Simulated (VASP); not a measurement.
# HfN in VASP: single point with PBE

Aim: the single point of HfN with PBE.

All numbers are computed with VASP 6.6.1; they aren't measurements. Logs are shortened: lines on timing, memory, paths and dates and some standing lists are left out, and cuts for length are marked.

### 1 The cell of the first run

The cell holds a slab with vacuum, 8 atoms: a = 3.216 Å, b = 3.216 Å, c = 25.770 Å, α = 90.00°, β = 90.00°, γ = 90.00°.

### 2 Single point, PBE

INCAR

```
SYSTEM = HfN
PREC = Accurate
ENCUT = 520
EDIFF = 1E-6
ISMEAR = 1
SIGMA = 0.1
LREAL = .FALSE.
LASPH = .TRUE.
NELM = 120
ALGO = Normal
ISIF = 2
LWAVE = .FALSE.
LCHARG = .FALSE.
LDIPOL = .TRUE.
IDIPOL = 3
DIPOL = 0.5 0.5 0.364
GGA = PE
NBANDS = 40
GGA_COMPAT = .FALSE.
NELMDL = -8
```

KPOINTS

```
Automatic mesh
0
G
  10 10 1
  0 0 0
```

POSCAR

```
HfN
1.0
    3.2158941714      0.0000000000      0.0000000000
    0.0000000000      3.2158941714      0.0000000000
    0.0000000000      0.0000000000     25.7698815407
Hf N
4 4
Direct
    0.0000000000      0.0000000000      0.2328299411
    0.5000000000      0.5000000000      0.3212104310
    0.0000000000      0.0000000000      0.4059563973
    0.5000000000      0.5000000000      0.4924048982
    0.5000000000      0.5000000000      0.2328299411
    0.0000000000      0.0000000000      0.3155546910
    0.5000000000      0.5000000000      0.4107132115
    0.0000000000      0.0000000000      0.4975006622
```

Potentials or basis: VASP PAW PBE potentials, release 64 (Hf_pv, N).

Command:

```
> cat potpaw_PBE.64/Hf_pv/POTCAR potpaw_PBE.64/N/POTCAR > POTCAR
> mpirun -np 1 vasp_std > vasp.out
```

OUTCAR:

```text
SYSTEM = HfN
   PREC = Accurate
   ENCUT = 520
   EDIFF = 1E-6
   ISMEAR = 1
   LREAL = .FALSE.
   LASPH = .TRUE.
   NELM = 120
   ISIF = 2
   GGA = PE
   NELMDL = -8

 ion  position               nearest neighbor table
   1  0.000  0.000  0.233-   6 2.13   5 2.27   5 2.27   5 2.27   5 2.27   2 3.22   2 3.22   2 3.22
                             2 3.22
   2  0.500  0.500  0.321-   5 2.28   6 2.28   6 2.28   6 2.28   6 2.28   7 2.31   3 3.15   3 3.15
                             3 3.15   3 3.15   1 3.22   1 3.22   1 3.22   1 3.22
   3  0.000  0.000  0.406-   7 2.28   7 2.28   7 2.28   7 2.28   6 2.33   8 2.36   2 3.15   2 3.15
                             2 3.15   2 3.15   4 3.18   4 3.18   4 3.18   4 3.18
   4  0.500  0.500  0.492-   7 2.11   8 2.28   8 2.28   8 2.28   8 2.28   3 3.18   3 3.18   3 3.18
                             3 3.18
   5  0.500  0.500  0.233-   1 2.27   1 2.27   1 2.27   1 2.27   2 2.28
   6  0.000  0.000  0.316-   1 2.13   2 2.28   2 2.28   2 2.28   2 2.28   3 2.33
   7  0.500  0.500  0.411-   4 2.11   3 2.28   3 2.28   3 2.28   3 2.28   2 2.31
   8  0.000  0.000  0.498-   4 2.28   4 2.28   4 2.28   4 2.28   3 2.36

  LATTYP: Found a simple tetragonal cell.
 ALAT       =     3.2158941714
 C/A-ratio  =     8.0132865596

  Lattice vectors:

 A1 = (   3.2158941714,   0.0000000000,   0.0000000000)
 A2 = (   0.0000000000,   3.2158941714,   0.0000000000)
 A3 = (   0.0000000000,   0.0000000000,  25.7698815407)

Analysis of symmetry for initial positions (statically):
=====================================================================
 Subroutine PRICEL returns:
 Original cell was already a primitive cell.

 Routine SETGRP: Setting up the symmetry group for a
 simple tetragonal supercell.

 Subroutine GETGRP returns: Found  8 space group operations
 (whereof  8 operations were pure point group operations)
 out of a pool of 16 trial point group operations.

The static configuration has the point symmetry C_4v.

Analysis of symmetry for dynamics (positions and initial velocities):
=====================================================================
 Subroutine PRICEL returns:
 Original cell was already a primitive cell.

 Routine SETGRP: Setting up the symmetry group for a
 simple tetragonal supercell.

 Subroutine GETGRP returns: Found  8 space group operations
 (whereof  8 operations were pure point group operations)
 out of a pool of 16 trial point group operations.

The dynamic configuration has the point symmetry C_4v.

 Subroutine INISYM returns: Found  8 space group operations
 (whereof  8 operations are pure point group operations),
 and found     1 'primitive' translations

----------------------------------------------------------------------------------------

                                     Primitive cell

  volume of cell :     266.5115

  direct lattice vectors                    reciprocal lattice vectors
     3.215894171  0.000000000  0.000000000     0.310955506  0.000000000  0.000000000
     0.000000000  3.215894171  0.000000000     0.000000000  0.310955506  0.000000000
     0.000000000  0.000000000 25.769881541     0.000000000  0.000000000  0.038804990

  length of vectors
     3.215894171  3.215894171 25.769881541     0.310955506  0.310955506  0.038804990

  position of ions in fractional coordinates (direct lattice)
     0.000000000  0.000000000  0.232829941
     0.500000000  0.500000000  0.321210431
     0.000000000  0.000000000  0.405956397
     0.500000000  0.500000000  0.492404898
     0.500000000  0.500000000  0.232829941
     0.000000000  0.000000000  0.315554691
     0.500000000  0.500000000  0.410713212
     0.000000000  0.000000000  0.497500662

  ion indices of the primitive-cell ions
   primitive index   ion index
                 1           1
                 2           2
                 3           3
                 4           4
                 5           5
                 6           6
                 7           7
                 8           8

----------------------------------------------------------------------------------------

 KPOINTS: Automatic mesh

Automatic generation of k-mesh.
 Grid dimensions read from file:
 generate k-points for:   10   10    1

 Generating k-lattice:

  Cartesian coordinates                     Fractional coordinates (reciprocal lattice)
     0.031095551  0.000000000  0.000000000     0.100000000  0.000000000  0.000000000
     0.000000000  0.031095551  0.000000000     0.000000000  0.100000000  0.000000000
     0.000000000  0.000000000  0.038804990     0.000000000  0.000000000  1.000000000

  Length of vectors
     0.031095551  0.031095551  0.038804990

  Shift w.r.t. Gamma in fractional coordinates (k-lattice)
     0.000000000  0.000000000  0.000000000

 Subroutine IBZKPT returns following result:
 ===========================================

 Found     21 irreducible k-points:

 Following reciprocal coordinates:
            Coordinates               Weight
  0.000000  0.000000  0.000000      1.000000
  0.100000  0.000000  0.000000      4.000000
  0.200000  0.000000  0.000000      4.000000
  0.300000  0.000000  0.000000      4.000000
  0.400000  0.000000  0.000000      4.000000
  0.500000  0.000000  0.000000      2.000000
[... 13 lines left out ...]
  0.500000  0.400000  0.000000      4.000000
  0.500000  0.500000  0.000000      1.000000
   k-points           NKPTS =     21   k-points in BZ     NKDIM =     21   number of bands    NBANDS=     40
   number of dos      NEDOS =    301   number of ions     NIONS =      8
   total plane-waves  NPLWV = 110592
   dimension x,y,z NGX =    24 NGY =   24 NGZ =  192
   dimension x,y,z NGXF=    48 NGYF=   48 NGZF=  384
   ions per type =               4   4
   NGX,Y,Z   is equivalent  to a cutoff of  12.41, 12.41, 12.39 a.u.
   NGXF,Y,Z  is equivalent  to a cutoff of  24.81, 24.81, 24.77 a.u.
 SYSTEM =  HfN
   PREC   = accura    normal or accurate (medium, high low for compatibility)
   ISTART =      0    job   : 0-new  1-cont  2-samecut
   ICHARG =      2    charge: 1-file 2-atom 10-const
   ISPIN  =      1    spin polarized calculation?
   LNONCOLLINEAR =      F non collinear calculations
   LSORBIT =      F    spin-orbit coupling
   LASPH  =      T    aspherical Exc in radial PAW
   ENCUT  =  520.0 eV  38.22 Ry    6.18 a.u.   5.98  5.98 47.91*2*pi/ulx,y,z
   NELM   =    120;   NELMIN=  2; NELMDL= -8     # of ELM steps
   EDIFF  = 0.1E-05   stopping-criterion for ELM
   LREAL  =      F    real-space projection
   EDIFFG = 0.1E-04   stopping-criterion for IOM
   NSW    =      0    number of steps for IOM
   IBRION =     -1    ionic relax: 0-MD 1-quasi-New 2-CG
   NFREE  =      0    steps in history (QN), initial steepest desc. (CG)
   ISIF   =      2    stress and relaxation
   ISYM   =      2    0-nonsym 1-usesym 2-fastsym
   POTIM  = 0.5000    time-step for ionic-motion
   TEBEG  =    0.0;   TEEND  =   0.0 temperature during run
   PSTRESS=    0.0 pullay stress
   NELECT =      60.0000    total number of electrons
   NUPDOWN=      -1.0000    fix difference up-down
   EMIN   =  10.00;   EMAX   =-10.00  energy-range for DOS
   EFERMI =   0.00;   METHOD = LEGACY
   ISMEAR =     1;   SIGMA  =   0.10  broadening in eV -4-tet -1-fermi 0-gaus
   EFERMI_NEDOS =   21; number of points for ismear=-14 and -15
   IALGO  =     38    algorithm
   IMIX   =      4    mixing-type and parameters
     AMIX     =   0.40;   BMIX     =  1.00
     AMIX_MAG =   1.60;   BMIX_MAG =  1.00
  volume/ion in A,a.u.               =      33.31       224.81
  Fermi-wavevector in a.u.,A,eV,Ry     =   0.995910  1.881996 13.494749  0.991836
  Thomas-Fermi vector in A             =   2.127962
   LORBIT       =      0    0 simple, 1 ext, 2 COOP (PROOUT), +10 PAW based schemes
   GGA     = PE    functional components
   LHFCALC =     F    Hartree Fock is set to
   AEXX    =    0.0000 exact exchange contribution
   IVDW    =     0    specifies the selected vdW correction
   LEPSILON=     F    determine dielectric tensor
   LRPA    =     F    only Hartree local field effects (RPA)
 non-spin polarized calculation
 Methfessel and Paxton  Order N= 1 SIGMA  =   0.10
  energy-cutoff  :      520.00
  volume of cell :      266.51
 maximum number of plane-waves:      7246
 NGX is ok and might be reduce to    24
   NGX = 11   NGY = 11   NGZ = 95

 dipolmoment           0.000000      0.000000      0.008852 electrons x Angstroem

 number of electron      59.9999995 magnetization

 dipolmoment           0.000000      0.000000     -0.020508 electrons x Angstroem

 Free energy of the ion-electron system (eV)
  ---------------------------------------------------
  ext. energy  EPLUGINS =         0.00000000
  ---------------------------------------------------
  free energy    TOTEN  =       -84.94867062 eV

  energy without entropy =      -84.95240067  energy(sigma->0) =      -84.94991397

 E-fermi :   1.2919     XC(G=0):  -5.3099

 val. band max:        1.2518142060   @ k =   0.1000   0.1000   0.0000
 cond. band min:       1.3495786240   @ k =   0.1000   0.0000   0.0000
 fundamental gap:      0.0977644179
 Fermi energy:         1.2919102795

 k-point     1 :       0.0000    0.0000    0.0000
  band No.  band energies     occupation
      1     -30.8477      2.00000
      2     -30.7868      2.00000
      3     -30.3448      2.00000
      4     -30.3120      2.00000
      5     -30.3120      2.00000
      6     -30.2554      2.00000
[... 32 lines left out ...]
     39       3.4673      0.00000
     40       3.4673      0.00000

 k-point     2 :       0.1000    0.0000    0.0000
  band No.  band energies     occupation
      1     -30.8421      2.00000
      2     -30.7856      2.00000
      3     -30.4139      2.00000
      4     -30.3416      2.00000
      5     -30.3042      2.00000
      6     -30.2538      2.00000
[... 806 lines left out ...]
     39       6.2406      0.00000
     40       6.2574      0.00000

 k-point    21 :       0.5000    0.5000    0.0000
  band No.  band energies     occupation
      1     -30.7108      2.00000
      2     -30.7108      2.00000
      3     -30.7032      2.00000
      4     -30.6456      2.00000
      5     -30.6456      2.00000
      6     -30.6338      2.00000
[... 32 lines left out ...]
     39       6.0117      0.00000
     40       6.0352      0.00000

------------------------ aborting loop because EDIFF is reached ----------------------------------------

 vacuum level on the upper side and lower side of the slab       (xc-potential included)        -0.539        -0.175

  FORCE on cell =-STRESS in cart. coord.  units (eV):
  Direction    XX          YY          ZZ          XY          YZ          ZX
  --------------------------------------------------------------------------------------
  -------------------------------------------------------------------------------------
  Total       -6.5566058     -6.5566058     -1.0984419      0.0000000      0.0000000     -0.0000000
  in kB      -39.4161079    -39.4161079     -6.6034629      0.0000000      0.0000000     -0.0000000
  external PRESSURE =     -28.4785596 kB  Pullay stress =       0.0000000 kB

 VOLUME and BASIS-vectors are now :
 -----------------------------------------------------------------------------
  energy-cutoff  :      520.00
  volume of cell :      266.51
      direct lattice vectors                 reciprocal lattice vectors
     3.215894171  0.000000000  0.000000000     0.310955506  0.000000000  0.000000000
     0.000000000  3.215894171  0.000000000     0.000000000  0.310955506  0.000000000
     0.000000000  0.000000000 25.769881541     0.000000000  0.000000000  0.038804990

 POSITION                                       TOTAL-FORCE (eV/Angst)
 -----------------------------------------------------------------------------------
      0.00000      0.00000      6.00000        -0.000000     -0.000000      0.838507
      1.60795      1.60795      8.27755        -0.000000      0.000000     -0.038404
      0.00000      0.00000     10.46145         0.000000     -0.000000      0.026991
      1.60795      1.60795     12.68922        -0.000000      0.000000     -0.089363
      1.60795      1.60795      6.00000        -0.000000      0.000000     -0.679019
      0.00000      0.00000      8.13181         0.000000     -0.000000      0.004339
      1.60795      1.60795     10.58403        -0.000000     -0.000000     -0.000080
      0.00000      0.00000     12.82053        -0.000000     -0.000000     -0.062969
 -----------------------------------------------------------------------------------
    total drift:                                0.000000     -0.000000     -0.000109

  FREE ENERGIE OF THE ION-ELECTRON SYSTEM (eV)
  ---------------------------------------------------
  free  energy   TOTEN  =       -84.9486706243 eV

  energy  without entropy=      -84.9524006718  energy(sigma->0) =      -84.94991397

 vacuum level on the upper side and lower side of the slab         3.346         3.733
```

Wall time 7.7 min (1 thread of Intel Xeon (Emerald Rapids), shared host); peak memory 0.43 GiB.

What came out:

- Free energy: -84.9487 eV
- Largest force: 0.839 eV/Å
- Band gap on the k mesh: zero (bands 30 and 31 overlap by 2.48 eV)

Forces in eV/Å, atoms in the order of the input:
```
Hf   0.000  0.000  0.839
Hf   0.000  0.000 -0.038
Hf   0.000  0.000  0.027
Hf   0.000  0.000 -0.089
N    0.000  0.000 -0.679
N    0.000  0.000  0.004
N    0.000  0.000  0.000
N    0.000  0.000 -0.063
```

Caveat: spin-orbit coupling is left out, which moves the levels of the heavy elements.

The gap in the log of VASP goes by the Fermi energy; the results here count the filled bands.